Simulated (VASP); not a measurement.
Here is a VASP 6.6.1 calculation.

Contents of INCAR:

```
ALGO = Normal
EDIFF = 1E-6
ENCUT = 500
GGA = PE
GGA_COMPAT = False
ISIF = 2
ISMEAR = 0
LASPH = True
LCHARG = False
LREAL = False
LWAVE = False
NBANDS = 26
NELM = 120
PREC = Accurate
SIGMA = 0.2
```

File KPOINTS:

```
k-points
0
Gamma
  6 6 3
```

File POSCAR:

```
Tl2Zn
1.0
    3.4444233103      0.0000000000      0.0000000000
    0.0000000000      3.4444233103      0.0000000000
    0.0000000000      0.0000000000      7.0388753586
Zn Tl
1 2
Direct
    0.0000000000      0.0000000000      0.0000000000
    0.5000000000      0.5000000000      0.2720976491
    0.5000000000      0.5000000000      0.7279023509
```

Potentials or basis: VASP PAW PBE potentials, release 64 (Zn, Tl_d).

Command:

```sh
$ cat potpaw_PBE.64/Zn/POTCAR potpaw_PBE.64/Tl_d/POTCAR > POTCAR
$ mpirun -np 1 vasp_std > vasp.out
```

Predict the pressure.

-0.2 GPa.

Predict the band gap on the k mesh.

zero (bands 19 and 20 overlap by 5.22 eV).

Forces in eV/Å, atoms in the order of the input:
```
Zn   0.000  0.000  0.000
Tl   0.000  0.000 -0.007
Tl   0.000  0.000  0.007
```

Caveat: spin-orbit coupling is left out, which moves the levels of the heavy elements.

The PBE single point behind this (3 atoms in its input) took 26 s (wall time) on one MPI rank of Intel Xeon Platinum 8375C (Ice Lake). The host was shared with other jobs.
